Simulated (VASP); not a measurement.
Mn: electric field gradients with PBE

The system is Mn.

```
Mn
1.0
    -1.39820    1.39820    1.39820
     1.39820   -1.39820    1.39820
     1.39820    1.39820   -1.39820
Mn
1
Cartesian
  0.0000 0.0000 0.0000
```

This isn't the form of Mn at room conditions, which is a 58-atom cubic cell.

| Item | Value |
| --- | --- |
| Program | VASP 6.6.1 |
| Task | electric field gradients |
| Functional | PBE |
| Potentials or basis | VASP PAW PBE potentials, release 64 (Mn_pv) |
| Cutoff | 520 eV |
| k mesh | 20 × 20 × 20 |
| Occupations | fermi-dirac, width 0.03 eV |
| Spin | collinear spin, ferromagnetic start |
| Starting moments | [4.0] μB |
| Dipole correction | no |
| Further INCAR settings | ALGO = Normal; EDIFF = 1e-08; NBANDS = 16 |

```
Pressure                                              : 0.1 GPa
Net moment                                            : 0.87 μB per cell
Site moments                                          : Mn +0.87 μB
Largest electric field gradient by atom               : under 0.05 V/Å² on every atom
Valence electrons inside the program's atomic spheres : Mn 11.94
```

Levels at points of the mesh, in eV from the Fermi level:
Spin up:
```tsv
k point	band 3	band 4	band 5	band 6	band 7	band 8	band 9	band 10	band 11	band 12
(0.00, 0.00, 0.00)	-48.36	-8.55	-1.80	-1.80	-1.80	-0.07	-0.07	23.67	23.67	23.67
(0.50, 0.00, 0.00)	-48.36	-5.02	-3.18	-0.03	0.21	0.65	1.59	8.93	17.87	21.32
(0.50, 0.50, 0.50)	-48.85	-4.93	-4.93	1.25	1.25	1.25	10.46	10.46	10.46	16.90
```
Spin down:
```tsv
k point	band 3	band 4	band 5	band 6	band 7	band 8	band 9	band 10
(0.00, 0.00, 0.00)	-47.37	-8.43	-1.08	-1.08	-1.08	1.01	1.01	23.64
(0.50, 0.00, 0.00)	-47.37	-4.51	-2.54	0.76	0.95	1.32	2.43	9.50
(0.50, 0.50, 0.50)	-47.88	-4.23	-4.23	2.07	2.07	2.07	10.62	10.62
```

It took 42 s on 1 thread of Intel(R) Xeon(R) 6975P-C (Granite Rapids), on a shared host, peak memory 0.18 GiB.
